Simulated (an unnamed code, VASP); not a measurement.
**Two plane-wave programs on Cu7Si2Ni4Pt7**

```
Cu Pt Ni Si
1.0
     7.80741   -0.00452   -0.03059
     0.00134    5.86046    0.01122
    -0.00040    0.01182    5.76527
Cu Pt Ni Si
7 7 4 2
Direct
  0.67056 0.58192 0.65793
  0.65760 0.15864 0.47250
  0.91427 0.86314 0.58194
  0.15155 0.77125 0.26922
  0.17915 0.16117 0.47232
  0.68629 0.78222 0.27703
  0.16379 0.37017 0.07174
  0.91488 0.28000 0.72811
  0.92542 0.08207 0.17416
  0.41595 0.03419 0.17460
  0.41315 0.49879 0.34288
  0.17386 0.59440 0.68267
  0.67523 0.38683 0.06655
  0.41828 0.26674 0.76787
  0.16304 0.98105 0.87192
  0.42909 0.86827 0.59646
  0.67139 0.96544 0.87406
  0.92328 0.67650 0.97954
  0.42939 0.67637 0.95338
  0.91837 0.47175 0.35046
```

Alike in both runs: task single point; functional PBE; k mesh 4 × 6 × 6; occupations gaussian, width 0.1 eV; no spin polarisation.

```csv
,VASP,unnamed code
version,VASP 6.6.1,unnamed code
potentials or method,"VASP PAW PBE potentials, release 64 (Cu, Pt, Ni, Si)","scalar-relativistic, plane waves, PAW"
plane-wave cutoff (eV),520,420
valence electrons in the cell,195,339
```

|  | VASP | unnamed code | unnamed code less VASP |
| --- | --- | --- | --- |
| gap on the k mesh at the Fermi level (eV) | none | none | - |
| rms of the force components (eV/Å) | 0.075 | 0.075 | -0.0002 |

Atom by atom the forces differ by 0.009 eV/Å (rms over components). A gap of «none» marks a metal or a gap that the smearing closes. VASP's potentials hold 195 valence electrons a cell and the unnamed code's 339, so a difference there can come from the potentials and not from the codes.

Spin-orbit coupling is off throughout.

Cost of the runs:

- unnamed code: 7.0 min of wall time on 2 threads of an Arm Neoverse V1, started by `dft run input.yaml --threads 2 --pin off --max-ram 5120MiB --backend cpu --events-out ev --progress --plain --runs-dir out`.

Each run was timed once on a host shared with other jobs, which can slow it. A time includes anything else that the run computed. The unnamed code was a development build. These times show the scale of the cost.
